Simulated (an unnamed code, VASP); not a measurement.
# Two plane-wave programs on Sn2I

```
CELL_PARAMETERS angstrom
8.41928 0.00000 0.00000
0.00000 8.41928 0.00000
0.00000 0.00000 3.45408
ATOMIC_POSITIONS crystal
Sn 0.25542 0.25542 0.00000
Sn 0.24458 0.75542 0.50000
Sn 0.74458 0.74458 0.00000
Sn 0.75542 0.24458 0.50000
I 0.00000 0.00000 0.00000
I 0.50000 0.50000 0.50000
```

Alike in both runs: functional PBE; k mesh 6 × 6 × 10; occupations gaussian, width 0.1 eV; no spin polarisation.

The unnamed code relaxed the structure, and its values are those at the end. VASP's run is a single point on that final structure, the one shown.

|  | VASP | unnamed code |
| --- | --- | --- |
| version | VASP 6.6.1 | unnamed code |
| potentials or method | VASP PAW PBE potentials, release 64 (Sn_d, I) | scalar-relativistic, plane waves, PAW |
| plane-wave cutoff (eV) | 520 | 420 |
| valence electrons in the cell | 70 | 90 |

|  | VASP | unnamed code | unnamed code less VASP |
| --- | --- | --- | --- |
| gap on the k mesh at the Fermi level (eV) | none | none | - |
| pressure (GPa) | 0.0 | 0.0 | +0.05 |

A gap of «none» marks a metal or a gap that the smearing closes. VASP's potentials hold 70 valence electrons a cell and the unnamed code's 90, so a difference there can come from the potentials and not from the codes.

Neither program's run includes spin-orbit coupling.

Time and hardware:

|  | unnamed code | VASP |
| --- | --- | --- |
| wall time | 232 s | not given |
| run on | 1 thread | 1 core |
| processor | Arm Neoverse V1 | Intel Xeon Platinum 8488C (Sapphire Rapids) |
| launch command | `dft run input.yaml --threads 1 --pin off --max-ram 2560MiB --backend cpu --events-out ev --progress --plain --runs-dir out` | `mpirun -np 1 vasp_std > vasp.out` |

Each run was timed once on a shared host, so it is rough. The unnamed code's time covers its whole relaxation, of 4 steps. The unnamed code was a development build. These times show the scale of the cost.
